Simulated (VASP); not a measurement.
# C (C2/m) in VASP: single point with r2SCAN

Aim: the single point of C with r2SCAN.

Everything below comes from runs of VASP 6.6.1. Logs are shortened: lines on timing, memory, paths and dates and some standing lists are left out, and cuts for length are marked.

### Step 1. The cell of the first run

The typed cell holds 2 atoms: a = 2.459 Å, b = 2.459 Å, c = 3.905 Å, α = 108.29°, β = 108.29°, γ = 60.00°.

### Step 2. Single point, r2SCAN

Input file POSCAR:

```
C
1.0
    2.1292574478     -1.2293411703     -0.0104469563
    2.1292574478      1.2293411703     -0.0104469563
   -1.3975272927      0.0000000000      3.6463926539
C
2
Direct
    0.8333458971      0.8333458971      0.0000374669
    0.1666541029      0.1666541029      0.9999625331
```

Input file INCAR.step1:

```
ALGO = Normal
EDIFF = 1E-5
ENCUT = 660
GGA = PE
GGA_COMPAT = False
ISMEAR = 0
LASPH = True
LCHARG = False
LREAL = False
LWAVE = True
NBANDS = 11
NELM = 120
PREC = Accurate
SIGMA = 0.02
```

Input file INCAR.step2:

```
ALGO = Normal
EDIFF = 1E-6
ENCUT = 660
GGA_COMPAT = False
ISIF = 2
ISMEAR = 0
ISTART = 1
LASPH = True
LCHARG = False
LMIXTAU = True
LREAL = False
LWAVE = False
METAGGA = R2SCAN
NBANDS = 11
NELM = 120
PREC = Accurate
SIGMA = 0.02
```

Input file KPOINTS:

```
k-points
0
Gamma
  14 14 8
```

Potentials or basis: VASP PAW PBE potentials, release 64 (C).

The run is started by

```sh
cat potpaw_PBE.64/C/POTCAR > POTCAR
cp INCAR.step1 INCAR
mpirun -np 1 vasp_std > vasp.out
cp INCAR.step2 INCAR
mpirun -np 1 vasp_std > vasp.out
```

OUTCAR:

```text
EDIFF = 1E-6
   ENCUT = 660
   ISIF = 2
   ISMEAR = 0
   ISTART = 1
   LASPH = True
   LREAL = False
   METAGGA = R2SCAN
   NELM = 120
   PREC = Accurate

 ion  position               nearest neighbor table
   1  0.833  0.833  0.000-   2 1.42   2 1.42   2 1.42
   2  0.167  0.167  1.000-   1 1.42   1 1.42   1 1.42

  LATTYP: Found a base centered monoclinic cell.
 ALAT       =     4.2585661521
 B/A-ratio  =     0.5773498057
 C/A-ratio  =     0.9169824293
 COS(beta)  =    -0.3624557917

  Lattice vectors:

 A1 = (   2.1292574478,  -1.2293411703,  -0.0104469563)
 A2 = (   2.1292574478,   1.2293411703,  -0.0104469563)
 A3 = (  -1.3975272927,   0.0000000000,   3.6463926539)

Analysis of symmetry for initial positions (statically):
=====================================================================
 Subroutine PRICEL returns:
 Original cell was already a primitive cell.

 Routine SETGRP: Setting up the symmetry group for a
 base centered monoclinic supercell.

 Subroutine GETGRP returns: Found  4 space group operations
 (whereof  4 operations were pure point group operations)
 out of a pool of  4 trial point group operations.

The static configuration has the point symmetry C_2h.

Analysis of symmetry for dynamics (positions and initial velocities):
=====================================================================
 Subroutine PRICEL returns:
 Original cell was already a primitive cell.

 Routine SETGRP: Setting up the symmetry group for a
 base centered monoclinic supercell.

 Subroutine GETGRP returns: Found  4 space group operations
 (whereof  4 operations were pure point group operations)
 out of a pool of  4 trial point group operations.

The dynamic configuration has the point symmetry C_2h.

 Subroutine INISYM returns: Found  4 space group operations
 (whereof  4 operations are pure point group operations),
 and found     1 'primitive' translations

----------------------------------------------------------------------------------------

                                     Primitive cell

  volume of cell :      19.0536

  direct lattice vectors                    reciprocal lattice vectors
     2.129257448 -1.229341170 -0.010446956     0.235266050 -0.406721919  0.090168766
     2.129257448  1.229341170 -0.010446956     0.235266050  0.406721919  0.090168766
    -1.397527293  0.000000000  3.646392654     0.001348080  0.000000000  0.274760311

  length of vectors
     2.458683821  2.458683821  3.905030335     0.478438335  0.478438335  0.274763618

  position of ions in fractional coordinates (direct lattice)
     0.833345897  0.833345897  0.000037467
     0.166654103  0.166654103  0.999962533

  ion indices of the primitive-cell ions
   primitive index   ion index
                 1           1
                 2           2

----------------------------------------------------------------------------------------

 KPOINTS: k-points

Automatic generation of k-mesh.
 Grid dimensions read from file:
 generate k-points for:   14   14    8

 Generating k-lattice:

  Cartesian coordinates                     Fractional coordinates (reciprocal lattice)
     0.016804718 -0.029051566  0.006440626     0.071428571  0.000000000  0.000000000
     0.016804718  0.029051566  0.006440626     0.000000000  0.071428571  0.000000000
     0.000168510  0.000000000  0.034345039    -0.000000000 -0.000000000  0.125000000

  Length of vectors
     0.034174167  0.034174167  0.034345452

  Shift w.r.t. Gamma in fractional coordinates (k-lattice)
     0.000000000  0.000000000  0.000000000

 Subroutine IBZKPT returns following result:
 ===========================================

 Found    429 irreducible k-points:

 Following reciprocal coordinates:
            Coordinates               Weight
  0.000000  0.000000  0.000000      1.000000
  0.071429  0.000000  0.000000      4.000000
  0.142857 -0.000000  0.000000      4.000000
  0.214286  0.000000  0.000000      4.000000
  0.285714  0.000000  0.000000      4.000000
  0.357143 -0.000000 -0.000000      4.000000
[... 16 lines left out ...]
  0.214286  0.142857 -0.000000      4.000000
  0.285714  0.142857  0.000000      4.000000
 [... further k-points ...]
   k-points           NKPTS =    429   k-points in BZ     NKDIM =    429   number of bands    NBANDS=     11
   number of dos      NEDOS =    301   number of ions     NIONS =      2
   total plane-waves  NPLWV =  20736
   dimension x,y,z NGX =    24 NGY =   24 NGZ =   36
   dimension x,y,z NGXF=    48 NGYF=   48 NGZF=   72
   ions per type =               2
   NGX,Y,Z   is equivalent  to a cutoff of  16.23, 16.23, 15.33 a.u.
   NGXF,Y,Z  is equivalent  to a cutoff of  32.46, 32.46, 30.65 a.u.
 SYSTEM =  unknown system
   PREC   = accura    normal or accurate (medium, high low for compatibility)
   ISTART =      1    job   : 0-new  1-cont  2-samecut
   ICHARG =      0    charge: 1-file 2-atom 10-const
   ISPIN  =      1    spin polarized calculation?
   LNONCOLLINEAR =      F non collinear calculations
   LSORBIT =      F    spin-orbit coupling
   LASPH  =      T    aspherical Exc in radial PAW
   ENCUT  =  660.0 eV  48.51 Ry    6.96 a.u.   5.15  5.15  8.18*2*pi/ulx,y,z
   NELM   =    120;   NELMIN=  2; NELMDL=  0     # of ELM steps
   EDIFF  = 0.1E-05   stopping-criterion for ELM
   LREAL  =      F    real-space projection
   EDIFFG = 0.1E-04   stopping-criterion for IOM
   NSW    =      0    number of steps for IOM
   IBRION =     -1    ionic relax: 0-MD 1-quasi-New 2-CG
   NFREE  =      0    steps in history (QN), initial steepest desc. (CG)
   ISIF   =      2    stress and relaxation
   ISYM   =      2    0-nonsym 1-usesym 2-fastsym
   POTIM  = 0.5000    time-step for ionic-motion
   TEBEG  =    0.0;   TEEND  =   0.0 temperature during run
   PSTRESS=    0.0 pullay stress
   NELECT =       8.0000    total number of electrons
   NUPDOWN=      -1.0000    fix difference up-down
   EMIN   =  10.00;   EMAX   =-10.00  energy-range for DOS
   EFERMI =   0.00;   METHOD = LEGACY
   ISMEAR =     0;   SIGMA  =   0.02  broadening in eV -4-tet -1-fermi 0-gaus
   EFERMI_NEDOS =   21; number of points for ismear=-14 and -15
   IALGO  =     38    algorithm
   IMIX   =      4    mixing-type and parameters
     AMIX     =   0.40;   BMIX     =  1.00
     AMIX_MAG =   1.60;   BMIX_MAG =  1.00
  volume/ion in A,a.u.               =       9.53        64.29
  Fermi-wavevector in a.u.,A,eV,Ry     =   1.225874  2.316567 20.446399  1.502768
  Thomas-Fermi vector in A             =   2.360896
   LORBIT       =      0    0 simple, 1 ext, 2 COOP (PROOUT), +10 PAW based schemes
   METAGGA = R2SCAN    functional components
   LHFCALC =     F    Hartree Fock is set to
   AEXX    =    0.0000 exact exchange contribution
   IVDW    =     0    specifies the selected vdW correction
   LEPSILON=     F    determine dielectric tensor
   LRPA    =     F    only Hartree local field effects (RPA)
 non-spin polarized calculation
 Gauss-broadening in eV      SIGMA  =   0.02
  energy-cutoff  :      660.00
  volume of cell :       19.05
 maximum number of plane-waves:       745
 NGX is ok and might be reduce to    24

 number of electron       8.0000000 magnetization

 Free energy of the ion-electron system (eV)
  ---------------------------------------------------
  ext. energy  EPLUGINS =         0.00000000
  ---------------------------------------------------
  free energy    TOTEN  =       -19.88954121 eV

  energy without entropy =      -19.88954121  energy(sigma->0) =      -19.88954121

 E-fermi :   3.6198     XC(G=0): -10.5524

 val. band max:        3.5401926546   @ k =  -0.2857   0.3571   0.1250
 cond. band min:       4.5047413412   @ k =  -0.3571   0.3571   0.5000
 fundamental gap:      0.9645486867
 Fermi energy:         3.6197868131

 k-point     1 :       0.0000    0.0000    0.0000
  band No.  band energies     occupation
      1     -16.9164      2.00000
      2      -3.4407      2.00000
      3       0.7631      2.00000
      4       0.7631      2.00000
      5       7.7788      0.00000
      6      12.6971      0.00000
      7      12.6974      0.00000
      8      16.3922      0.00000
      9      17.2127      0.00000
     10      27.8800      0.00000
     11      27.9721      0.00000

 k-point     2 :       0.0714    0.0000    0.0000
  band No.  band energies     occupation
      1     -16.7870      2.00000
      2      -3.3000      2.00000
      3       0.2390      2.00000
      4       0.4923      2.00000
      5       7.9578      0.00000
      6      12.7739      0.00000
      7      13.2487      0.00000
      8      15.9163      0.00000
      9      17.4560      0.00000
     10      27.5670      0.00000
     11      28.3831      0.00000

 k-point     3 :       0.1429   -0.0000    0.0000
  band No.  band energies     occupation
      1     -16.4001      2.00000
      2      -2.8806      2.00000
      3      -1.1279      2.00000
      4      -0.1778      2.00000
      5       8.4941      0.00000
      6      12.8116      0.00000
      7      14.6259      0.00000
      8      14.7497      0.00000
      9      18.2347      0.00000
     10      26.3844      0.00000
     11      29.3479      0.00000

 k-point     4 :       0.2143    0.0000    0.0000
  band No.  band energies     occupation
      1     -15.7594      2.00000
      2      -2.9599      2.00000
      3      -2.1910      2.00000
      4      -0.9872      2.00000
      5       9.3805      0.00000
      6      12.6292      0.00000
      7      12.8286      0.00000
      8      16.9020      0.00000
      9      19.4234      0.00000
     10      24.6958      0.00000
     11      28.1593      0.00000

 k-point     5 :       0.2857    0.0000    0.0000
  band No.  band energies     occupation
      1     -14.8717      2.00000
      2      -4.9666      2.00000
      3      -1.7418      2.00000
      4      -1.2513      2.00000
      5      10.4917      0.00000
      6      10.8441      0.00000
      7      12.3912      0.00000
      8      19.4275      0.00000
      9      20.4317      0.00000
     10      23.3217      0.00000
     11      26.8992      0.00000
[... 211 lines left out ...]
 k-point    21 :      -0.0714    0.0714    0.0000
  band No.  band energies     occupation
      1     -16.5313      2.00000
      2      -2.9947      2.00000
      3      -0.6345      2.00000
      4      -0.0499      2.00000
      5       8.2505      0.00000
      6      13.0192      0.00000
      7      14.0362      0.00000
      8      15.0315      0.00000
      9      18.0267      0.00000
     10      26.6774      0.00000
     11      29.0801      0.00000

 k-point    22 :       0.1429    0.1429    0.0000
  band No.  band energies     occupation
      1     -16.3909      2.00000
      2      -2.9763      2.00000
      3      -1.1200      2.00000
      4      -0.1844      2.00000
      5       8.7487      0.00000
      6      12.7887      0.00000
      7      14.5974      0.00000
      8      14.7498      0.00000
      9      18.2620      0.00000
     10      26.0296      0.00000
     11      29.3818      0.00000

 k-point    23 :       0.2143    0.1429   -0.0000
  band No.  band energies     occupation
      1     -16.0019      2.00000
      2      -2.6013      2.00000
      3      -2.1117      2.00000
      4      -0.9128      2.00000
      5       9.3997      0.00000
      6      13.1537      0.00000
      7      13.4899      0.00000
      8      15.4116      0.00000
      9      19.2919      0.00000
     10      24.6112      0.00000
     11      29.3264      0.00000

 k-point    24 :       0.2857    0.1429    0.0000
  band No.  band energies     occupation
      1     -15.3613      2.00000
      2      -3.3830      2.00000
      3      -2.0473      2.00000
      4      -1.9491      2.00000
      5      10.3854      0.00000
      6      11.9337      0.00000
      7      14.0932      0.00000
      8      15.7413      0.00000
      9      21.0487      0.00000
     10      22.6773      0.00000
     11      28.7377      0.00000

 [... further k-points ...]

------------------------ aborting loop because EDIFF is reached ----------------------------------------

  FORCE on cell =-STRESS in cart. coord.  units (eV):
  Direction    XX          YY          ZZ          XY          YZ          ZX
  --------------------------------------------------------------------------------------
  -------------------------------------------------------------------------------------
  Total       -0.1197155     -0.1196687     -0.1138813      0.0000000      0.0000000     -0.0002694
  in kB      -10.0666398    -10.0627037     -9.5760462      0.0000000      0.0000000     -0.0226498
  external PRESSURE =      -9.9017966 kB  Pullay stress =       0.0000000 kB

 VOLUME and BASIS-vectors are now :
 -----------------------------------------------------------------------------
  energy-cutoff  :      660.00
  volume of cell :       19.05
      direct lattice vectors                 reciprocal lattice vectors
     2.129257448 -1.229341170 -0.010446956     0.235266050 -0.406721919  0.090168766
     2.129257448  1.229341170 -0.010446956     0.235266050  0.406721919  0.090168766
    -1.397527293  0.000000000  3.646392654     0.001348080  0.000000000  0.274760311

 POSITION                                       TOTAL-FORCE (eV/Angst)
 -----------------------------------------------------------------------------------
      3.54876      0.00000     -0.01728         0.000038      0.000000     -0.004485
     -0.68778      0.00000      3.64277        -0.000038      0.000000      0.004485
 -----------------------------------------------------------------------------------
    total drift:                                0.000000      0.000000      0.000000

  FREE ENERGIE OF THE ION-ELECTRON SYSTEM (eV)
  ---------------------------------------------------
  free  energy   TOTEN  =       -19.8895412054 eV

  energy  without entropy=      -19.8895412054  energy(sigma->0) =      -19.88954121
```

Run time: 4.9 min. Hardware: 1 thread of Intel Xeon (Emerald Rapids), shared host; peak memory 0.23 GiB.

Results:

| Item | Value |
| --- | --- |
| Free energy | -19.8895 eV |
| Pressure | -1.0 GPa |
| Largest force | 0.004 eV/Å |

Forces on the atoms (eV/Å):
```
C    0.000  0.000 -0.004
C    0.000  0.000  0.004
```

Caveat: the PAW data sets were made with another functional, which shifts forces and pressure a little.
